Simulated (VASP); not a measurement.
Runs of VASP 6.6.1 on SmH3. The structure is that of space group Pm-3m (No. 221), or close to it. The cells are those of the table. The cell was built from a structure type or drawn by symmetry, and may not be a known phase.

```csv
task,cell,k mesh,gap on the mesh (eV),pressure (GPa)
single point,"a = 3.402 Å, 4 atoms",6 × 6 × 6,none,0.1
relaxation of cell and atoms,"relaxed from a = 3.410 Å, 4 atoms",6 × 6 × 6,none,-0.4
single point,"a = 3.755 Å, 4 atoms",4 × 4 × 4,none,(a)
single point,"a = 3.410 Å, 4 atoms",4 × 4 × 4,none,0.0
relaxation of cell and atoms,"relaxed from a = 3.755 Å, 4 atoms",4 × 4 × 4,none,0.2
single point,"a = 3.402 Å, 4 atoms",14 × 14 × 14,none,0.1
relaxation of cell and atoms,"relaxed from a = 3.402 Å, 4 atoms",14 × 14 × 14,none,0.1
```

Alike in all rows: level PBE; potentials or basis VASP PAW PBE potentials, release 64 (Sm_3, H), 4f in core; no spin polarisation; cutoff (eV) 500; smearing gaussian 0.1 eV.

Fill in the values left out.

(a) -13.5.

Caveats: some runs use coarse meshes; spin-orbit coupling is left out, which moves the levels of the heavy elements; the 4f electrons are frozen in the core, so they carry no moment and show no levels; the relaxation stopped at its first step, so nothing moved (at least some runs).

A k mesh can miss the band edges, and the runs leave out spin-orbit coupling on Sm.

A gap of «none» marks levels without a gap at the run's occupations.

Wall time of the runs with 4 atoms in the input: PBE single point (4 runs), 5.4 to 33 s each; PBE cell relaxation (3 runs), 6.9 to 25 s each. They ran on one MPI rank of AMD EPYC 9R45 (Zen 5). Launch command: `mpirun -np 1 vasp_std > vasp.out`. This isn't a like-for-like benchmark. The hosts were shared, so the times are rough.
